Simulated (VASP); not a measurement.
# Ti6O13 (a cell with a defect) in VASP: a series of runs, part 2 of 2

VASP 6.6.1. Earlier steps stand in the parts before.

### 4 Single point, PBE, collinear spin, zero start

Input file INCAR:

```
PREC = Accurate ; ENCUT = 520
EDIFF = 1E-6 ; ISMEAR = 0
SIGMA = 0.05 ; LREAL = Auto
LASPH = True ; NELM = 150
ALGO = Normal ; ISIF = 2
LWAVE = False ; LCHARG = True
ISPIN = 2 ; MAGMOM = 0 0 0 0 0 0 0 0 0 0 0 0 0 0 0 0 0 0 0
LORBIT = 11 ; LMAXMIX = 4
GGA = PE ; LELF = True
LVHAR = True ; NBANDS = 94
```

Input file KPOINTS:

```
regular mesh
0
Gamma
  3 3 2
```

Input file POSCAR:

```
Ti6O13
1.0
   -2.9684730000     -4.7076070000      0.0000000000
    2.9680560000     -4.7076070000      0.0000000000
    1.4835700000      0.2423530000      7.0834650000
Ti O
6 13
Direct
    0.9146294269      0.5762735608      0.6855056106
    0.1002244152      0.4286489682      0.3208297069
    0.4851445683      0.5018412951      0.0055726964
    0.4261269355      0.0604865614      0.7090240440
    0.5921686231      0.9081361037      0.3131384146
    0.9920609052      0.0178429478      0.0048707800
    0.8168214801      0.3758017441      0.8716642208
    0.0644087230      0.2614216801      0.5530506609
    0.7136048565      0.6072388451      0.1892407176
    0.3033480568      0.4116017182      0.8005288372
    0.9455994481      0.7524627047      0.4531211773
    0.1704620932      0.6303474352      0.1048616743
    0.3204180440      0.8886612975      0.8865471912
    0.5347312935      0.7809066203      0.5611948390
    0.2007637671      0.0982328962      0.2101512466
    0.8101233488      0.8967784684      0.8077182565
    0.5581870821      0.2090622468      0.4621742325
    0.6764570227      0.1294465276      0.1226978604
    0.3949920061      0.4820364288      0.4274681953
```

Potentials or basis: VASP PAW PBE potentials, release 64 (Ti_sv, O).

Launch:

```sh
$ cat potpaw_PBE.64/Ti_sv/POTCAR potpaw_PBE.64/O/POTCAR > POTCAR
$ mpirun -np 1 vasp_std > vasp.out
```

OUTCAR:

```text
PREC = Accurate
   ENCUT = 520
   EDIFF = 1E-6
   ISMEAR = 0
   LREAL = Auto
   LASPH = True
   NELM = 150
   ISIF = 2
   ISPIN = 2
   LORBIT = 11
   GGA = PE

 ion  position               nearest neighbor table
   1  0.915  0.576  0.686-  11 1.94  16 1.95  14 1.95   7 1.96  10 1.97   8 1.98
   2  0.100  0.429  0.321-  19 1.87   8 1.93  15 1.95   9 1.99  11 2.02  12 2.03  17 2.33
   3  0.485  0.502  0.006-  12 1.86  10 1.90  18 1.93  13 2.00   9 2.01   7 2.08
   4  0.426  0.060  0.709-  13 1.85  14 1.89  16 1.92   8 1.95  10 1.98  17 2.25
   5  0.592  0.908  0.313-  11 1.87   9 1.87  15 1.96  14 1.99  18 2.01  17 2.02
   6  0.992  0.018  0.005-   7 1.90  18 1.94  15 1.96  16 1.97  12 1.97  13 2.00
   7  0.817  0.376  0.872-   6 1.90   1 1.96   3 2.08
   8  0.064  0.261  0.553-   2 1.93   4 1.95   1 1.98
   9  0.714  0.607  0.189-   5 1.87   2 1.99   3 2.01
  10  0.303  0.412  0.801-   3 1.90   1 1.97   4 1.98
  11  0.946  0.752  0.453-   5 1.87   1 1.94   2 2.02
  12  0.170  0.630  0.105-   3 1.86   6 1.97   2 2.03
  13  0.320  0.889  0.887-   4 1.85   6 2.00   3 2.00
  14  0.535  0.781  0.561-   4 1.89   1 1.95   5 1.99
  15  0.201  0.098  0.210-   2 1.95   6 1.96   5 1.96
[... 2053 lines left out ...]
 -----------------------------------------------------------------------------
  energy-cutoff  :      520.00
  volume of cell :      197.96
      direct lattice vectors                 reciprocal lattice vectors
    -2.968473000 -4.707607000  0.000000000    -0.168448600 -0.106203614  0.038913731
     2.968056000 -4.707607000  0.000000000     0.168448600 -0.106218536 -0.031645940
     1.483570000  0.242353000  7.083465000     0.000000000  0.000000000  0.141173846

 POSITION                                       TOTAL-FORCE (eV/Angst)
 -----------------------------------------------------------------------------------
      0.01235     -6.85245      4.85575         0.000688     -0.013513     -0.061153
      1.45071     -2.41197      2.27259        -0.001427     -0.065260     -0.102940
      0.05762     -4.64499      0.03947        -0.055933     -0.108202     -0.211046
     -0.03353     -2.11895      5.02235        -0.014953     -0.087298     -0.133104
      1.40213     -6.98695      2.21810         0.006132     -0.026609     -0.134312
     -2.88472     -4.75305      0.03450        -0.063974     -0.040742     -0.010249
[... 11 lines left out ...]
     -1.44181     -3.76414      0.86913         0.025168     -0.039893      0.042797
      0.89237     -4.02511      3.02796         0.892313     -0.735415     -0.038196
 -----------------------------------------------------------------------------------
    total drift:                               -0.011282      0.004286     -0.004958

  FREE ENERGIE OF THE ION-ELECTRON SYSTEM (eV)
  ---------------------------------------------------
  free  energy   TOTEN  =      -162.9710945606 eV

  energy  without entropy=     -162.9710945606  energy(sigma->0) =     -162.97109456

 total charge

# of ion       s       p       d       tot
------------------------------------------
    1        2.220   6.297   1.757  10.274
    2        2.218   6.282   1.852  10.352
    3        2.226   6.301   1.755  10.282
    4        2.231   6.302   1.810  10.343
    5        2.229   6.306   1.806  10.340
    6        2.225   6.304   1.738  10.267
[... 11 lines left out ...]
   18        1.572   3.505   0.000   5.077
   19        1.616   3.362   0.000   4.978
--------------------------------------------------
tot         33.889  83.086  10.718 127.692

 magnetization (x)

# of ion       s       p       d       tot
------------------------------------------
    1       -0.000   0.000  -0.000  -0.000
    2        0.000   0.000  -0.000  -0.000
    3        0.000   0.000   0.000   0.000
    4        0.000   0.000  -0.000  -0.000
    5        0.000   0.000  -0.000  -0.000
    6       -0.000   0.000  -0.000  -0.000
[... 11 lines left out ...]
   18        0.000   0.000   0.000   0.000
   19       -0.000  -0.000   0.000  -0.000
--------------------------------------------------
tot          0.000   0.000  -0.000   0.000
```

It took 8.8 min on 1 thread of Intel Xeon Platinum 8488C (Sapphire Rapids), shared host; peak memory 0.49 GiB.

Results:

- Free energy: -162.9711 eV
- Pressure: 11.4 GPa
- Largest force: 1.537 eV/Å
- Band gap on the k mesh: 1.40 eV
- Net moment: 0.00 μB per cell
- Valence electrons inside the program's atomic spheres: Ti 10.27, 10.35, 10.28, 10.34 (each value once); O 5.07, 5.08, 5.09, 5.00, 4.98 (each value once)

Forces in eV/Å, atoms in the order of the input:
```
Ti   0.001 -0.014 -0.061
Ti  -0.001 -0.065 -0.103
Ti  -0.056 -0.108 -0.211
Ti  -0.015 -0.087 -0.133
Ti   0.006 -0.027 -0.134
Ti  -0.064 -0.041 -0.010
O    0.027 -0.057 -0.032
O    0.010  0.018 -0.070
O   -0.094  0.169  0.130
O   -0.061 -0.026 -0.071
O   -0.005 -0.115  0.017
O    0.038  0.010 -0.073
O   -0.019 -0.025 -0.029
O   -0.072  0.055 -0.040
O   -0.027 -0.065 -0.015
O   -0.006 -0.028  0.036
O   -0.580  1.180  0.795
O    0.025 -0.040  0.043
O    0.892 -0.735 -0.038
```

Caveat: the k points lie up to 0.44 Å⁻¹ apart.

### 5 Summary

```tsv
cell	gap on the mesh (eV)	pressure (GPa)	moment (μB)	largest force (eV/Å)
as given, atomic positions A	1.79	10.4	0.00	0.40
as given, atomic positions B	2.40	9.7	0.00	0.37
as given, atomic positions C	1.40	11.4	0.00	1.54
```

Alike in all rows: task single point; level PBE; potentials or basis VASP PAW PBE potentials, release 64 (Ti_sv, O); spin collinear, zero start; k mesh 3 × 3 × 2; cutoff (eV) 520; smearing gaussian 0.05 eV.

Caveats: all runs use coarse meshes.

Total energies depend on the potentials used, so only differences within one code and one set of settings carry meaning.
